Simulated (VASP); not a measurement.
# TiB2 (P-3m1) in VASP: relaxation of cell and atoms with PBEsol

Aim: the relaxation of cell and atoms of TiB2 with PBEsol.

Everything below comes from runs of VASP 6.6.1. Logs are shortened: lines on timing, memory, paths and dates and some standing lists are left out, and cuts for length are marked.

**1. The cell of the first run**

Symmetry: P-3m1, No. 164, trigonal system. Conventional cell: a = 2.820 Å, b = 2.820 Å, c = 4.512 Å, α = 90.00°, β = 90.00°, γ = 120.00°. Within 2.6 Å of Ti (site symmetry -3m) lie 6 B at 1.98 Å. Within 2.6 Å of B (site symmetry 3m) lie 3 Ti at 1.98 Å.

**2. Relaxation of cell and atoms, PBEsol**

File INCAR:

```
SYSTEM = TiB2
  ALGO = Normal
  EDIFF = 1E-7
  EDIFFG = -0.02
  ENCUT = 500
  GGA = PS
  GGA_COMPAT = .FALSE.
  IBRION = 2
  ISIF = 3
  ISMEAR = 1
  LASPH = .TRUE.
  LCHARG = .FALSE.
  LREAL = .FALSE.
  LWAVE = .FALSE.
  NELM = 120
  NELMIN = 4
  NSW = 80
  PREC = Accurate
  SIGMA = 0.05
```

File KPOINTS:

```
k-points
0
G
  7 7 4
  0 0 0
```

File POSCAR:

```
TiB2
1.0
    2.8200000000      0.0000000000      0.0000000000
   -1.4100000000      2.4421916387      0.0000000000
    0.0000000000      0.0000000000      4.5120000000
Ti B
1 2
Direct
    0.0000000000      0.0000000000      0.0000000000
    0.3333333333      0.6666666667      0.2500000000
    0.6666666667      0.3333333333      0.7500000000
```

Potentials or basis: VASP PAW PBE potentials, release 64 (Ti_sv, B).

Command:

```console
> cat potpaw_PBE.64/Ti_sv/POTCAR potpaw_PBE.64/B/POTCAR > POTCAR
> mpirun -np 1 vasp_std > vasp.out
```

OUTCAR:

```text
SYSTEM = TiB2
   EDIFF = 1E-7
   EDIFFG = -0.02
   ENCUT = 500
   GGA = PS
   IBRION = 2
   ISIF = 3
   ISMEAR = 1
   LASPH = .TRUE.
   LREAL = .FALSE.
   NELM = 120
   NELMIN = 4
   NSW = 80
   PREC = Accurate

 ion  position               nearest neighbor table
   1  0.000  0.000  0.000-   2 1.98   3 1.98   3 1.98   2 1.98   3 1.98   2 1.98
   2  0.333  0.667  0.250-   1 1.98   1 1.98   1 1.98
   3  0.667  0.333  0.750-   1 1.98   1 1.98   1 1.98

  LATTYP: Found a hexagonal cell.
 ALAT       =     2.8200000000
 C/A-ratio  =     1.6000000000

  Lattice vectors:

 A1 = (   2.8200000000,   0.0000000000,   0.0000000000)
 A2 = (  -1.4100000000,   2.4421916387,   0.0000000000)
 A3 = (   0.0000000000,   0.0000000000,   4.5120000000)

Analysis of symmetry for initial positions (statically):
=====================================================================
 Subroutine PRICEL returns:
 Original cell was already a primitive cell.

 Routine SETGRP: Setting up the symmetry group for a
 hexagonal supercell.

 Subroutine GETGRP returns: Found 12 space group operations
 (whereof 12 operations were pure point group operations)
 out of a pool of 24 trial point group operations.

The static configuration has the point symmetry D_3d.

Analysis of symmetry for dynamics (positions and initial velocities):
=====================================================================
 Subroutine PRICEL returns:
 Original cell was already a primitive cell.

 Routine SETGRP: Setting up the symmetry group for a
 hexagonal supercell.

 Subroutine GETGRP returns: Found 12 space group operations
 (whereof 12 operations were pure point group operations)
 out of a pool of 24 trial point group operations.

The dynamic configuration has the point symmetry D_3d.

 Subroutine INISYM returns: Found 12 space group operations
 (whereof 12 operations are pure point group operations),
 and found     1 'primitive' translations

----------------------------------------------------------------------------------------

                                     Primitive cell

  volume of cell :      31.0741

  direct lattice vectors                    reciprocal lattice vectors
     2.820000000  0.000000000  0.000000000     0.354609929  0.204734138  0.000000000
    -1.410000000  2.442191639  0.000000000     0.000000000  0.409468276  0.000000000
     0.000000000  0.000000000  4.512000000     0.000000000  0.000000000  0.221631206

  length of vectors
     2.820000000  2.820000000  4.512000000     0.409468276  0.409468276  0.221631206

  position of ions in fractional coordinates (direct lattice)
     0.000000000  0.000000000  0.000000000
     0.333333333  0.666666667  0.250000000
     0.666666667  0.333333333  0.750000000

  ion indices of the primitive-cell ions
[... 115 lines left out ...]

--------------------------------------- Ionic step        1  -------------------------------------------

 number of electron      18.0000001 magnetization

 Free energy of the ion-electron system (eV)
  ---------------------------------------------------
  ext. energy  EPLUGINS =         0.00000000
  ---------------------------------------------------
  free energy    TOTEN  =       -16.41701312 eV

  energy without entropy =      -16.41649685  energy(sigma->0) =      -16.41684103

------------------------ aborting loop because EDIFF is reached ----------------------------------------

  FORCE on cell =-STRESS in cart. coord.  units (eV):
  Direction    XX          YY          ZZ          XY          YZ          ZX
  --------------------------------------------------------------------------------------
  -------------------------------------------------------------------------------------
  Total       11.3347767     11.3347767      4.3247622      0.0000000     -0.0000000      0.0000000
  in kB      584.4207268    584.4207269    222.9846038      0.0000000     -0.0000000      0.0000000
  external PRESSURE =     463.9420192 kB  Pullay stress =       0.0000000 kB
[... 92 lines left out ...]
  FREE ENERGIE OF THE ION-ELECTRON SYSTEM (eV)
  ---------------------------------------------------
  free  energy   TOTEN  =       -18.0466277041 eV

  energy  without entropy=      -18.0467097615  energy(sigma->0) =      -18.04665506

 E-fermi :  10.0585     XC(G=0): -12.9077

 val. band max:       10.0522497654   @ k =   0.2857   0.2857   0.0000
 cond. band min:      10.0631439602   @ k =   0.2857  -0.0000   0.2500
 fundamental gap:      0.0108941949
 Fermi energy:        10.0585246455

 k-point     1 :       0.0000    0.0000    0.0000
  band No.  band energies     occupation
      1     -45.6582      2.00000
      2     -22.1064      2.00000
      3     -22.1063      2.00000
      4     -20.5588      2.00000
      5      -3.1316      2.00000
      6       4.0630      2.00000
      7       4.0630      2.00000
      8       8.2893      2.00000
      9       8.8907      2.00000
     10      12.9922      0.00000
     11      12.9922      0.00000
     12      14.9536      0.00000
     13      17.8825      0.00000
[... 356 lines left out ...]
      2     -23.4798      2.00000
      3     -21.7644      2.00000
      4     -21.6989      2.00000
      5       3.2400      2.00000
      6       4.5331      2.00000
      7       5.7249      2.00000
      8       7.6641      2.00000
      9       8.0931      2.00000
     10       9.5351      2.00000
     11      11.1952      0.00000
     12      11.8715      0.00000
     13      13.1211      0.00000

 [... further k-points ...]

[... ionic steps 4 to 33 ...]

--------------------------------------- Ionic step       34  -------------------------------------------

 number of electron      18.0000000 magnetization

------------------------ aborting loop because EDIFF is reached ----------------------------------------
[... 69 lines left out ...]
--------------------------------------- Ionic step       36  -------------------------------------------

 number of electron      18.0000001 magnetization

 Free energy of the ion-electron system (eV)
  ---------------------------------------------------
  ext. energy  EPLUGINS =         0.00000000
  ---------------------------------------------------
  free energy    TOTEN  =       -18.52498280 eV

  energy without entropy =      -18.52347066  energy(sigma->0) =      -18.52447875

 E-fermi :   8.1308     XC(G=0): -12.2284

 val. band max:        8.1285193894   @ k =   0.2857   0.2857   0.2500
 cond. band min:       8.2331080279   @ k =   0.2857   0.2857   0.2500
 fundamental gap:      0.1045886384
 Fermi energy:         8.1307831186

 k-point     1 :       0.0000    0.0000    0.0000
  band No.  band energies     occupation
      1     -48.3347      2.00000
      2     -24.5326      2.00000
      3     -24.5326      2.00000
      4     -22.8252      2.00000
      5      -3.8607      2.00000
      6       3.0871      2.00000
      7       3.0871      2.00000
      8       5.3767      2.00000
      9       5.9914      2.00000
     10       9.6610      0.00000
     11       9.6610      0.00000
     12      13.0864      0.00000
     13      13.0864      0.00000
[... 398 lines left out ...]
  FREE ENERGIE OF THE ION-ELECTRON SYSTEM (eV)
  ---------------------------------------------------
  free  energy   TOTEN  =       -18.5249827978 eV

  energy  without entropy=      -18.5234706630  energy(sigma->0) =      -18.52447875

 reached required accuracy - stopping structural energy minimisation
```

OSZICAR:

```text
N       E                     dE             d eps       ncg     rms          rms(c)
DAV:   1     0.133374758426E+03    0.13337E+03   -0.91331E+03   728   0.148E+03
DAV:   2    -0.789905900404E+01   -0.14127E+03   -0.13727E+03   758   0.371E+02
DAV:   3    -0.178142642990E+02   -0.99152E+01   -0.95791E+01  1107   0.939E+01
DAV:   4    -0.181732348811E+02   -0.35897E+00   -0.35460E+00   848   0.159E+01
[... 459 lines left out ...]
DAV:   5    -0.185249766119E+02   -0.88242E-05   -0.14432E-05  1001   0.295E-02    0.798E-03
DAV:   6    -0.185249823087E+02   -0.56968E-05   -0.16426E-05  1207   0.187E-02    0.428E-03
DAV:   7    -0.185249826280E+02   -0.31933E-06   -0.53558E-07   794   0.691E-03    0.108E-03
DAV:   8    -0.185249827928E+02   -0.16480E-06   -0.38580E-08   387   0.225E-03    0.586E-04
DAV:   9    -0.185249827978E+02   -0.49611E-08   -0.10595E-08   369   0.106E-03
  36 F= -.18524983E+02 E0= -.18524479E+02  d E =-.690294E-04
```

CONTCAR:

```text
TiB2
   1.00000000000000
     3.9729795550521203    0.0000000000000000   -0.0000000000000000
    -1.9864897775260602    3.4407012234594316   -0.0000000000000000
     0.0000000000000000   -0.0000000000000000    2.1592132000450492
  Ti              B
     1     2
Direct
     0.0000000000000000    0.0000000000000000    0.0000000000000000
     0.3333333332999970    0.6666666667000030    0.9979871063021095
     0.6666666667000030    0.3333333332999970    0.0020128936978903

  0.00000000E+00  0.00000000E+00  0.00000000E+00
  0.00000000E+00  0.00000000E+00  0.00000000E+00
  0.00000000E+00  0.00000000E+00  0.00000000E+00
```

Run time: 7.5 min. Hardware: 1 thread of Intel Xeon 8481C, shared host; peak memory 0.17 GiB.

Results:

```yaml
Free_energy: -18.5250 eV
Relaxed_volume: 9.84 Å³/atom
Relaxed_cell: a = 3.973 Å, b = 3.973 Å, c = 2.159 Å, α = 90.00°, β = 90.00°, γ = 120.00°
Space_group_after_relaxing_to_0.1_Å: P6/mmm (No. 191)
Pressure_after_relaxing: 0.0 GPa
Largest_force_after_relaxing: 0.015 eV/Å
Band_gap_on_the_k_mesh: zero (bands 9 and 10 overlap by 1.86 eV)
```

Forces in eV/Å, atoms in the order of the input:
```
Ti   0.000  0.000  0.000
B    0.000  0.000  0.015
B    0.000  0.000 -0.015
```

Stress tensor (GPa, compression positive):
```
-0.07  0.00  0.00
 0.00 -0.07  0.00
 0.00  0.00  0.05
```

Final structure:
```cif
data_structure
_symmetry_space_group_name_H-M 'P 1'
_symmetry_Int_Tables_number 1
_cell_length_a 3.9730
_cell_length_b 3.9730
_cell_length_c 2.1592
_cell_angle_alpha 90.000
_cell_angle_beta 90.000
_cell_angle_gamma 120.000
_cell_volume 29.52
loop_
_atom_site_label
_atom_site_type_symbol
_atom_site_fract_x
_atom_site_fract_y
_atom_site_fract_z
_atom_site_occupancy
Ti1 Ti 0.00000 0.00000 0.00000 1
B1 B 0.33333 0.66667 0.99799 1
B2 B 0.66667 0.33333 0.00201 1
```

Caveat: the k points lie up to 0.73 Å⁻¹ apart in the final cell, too coarse for converged energies and pressures of a metal; a cell axis changed by over 15 % at a fixed basis, so the end point is rough; the PAW data sets were made with another functional, which shifts forces and pressure a little.

The gap in the log of VASP goes by the Fermi energy; the results here count the filled bands.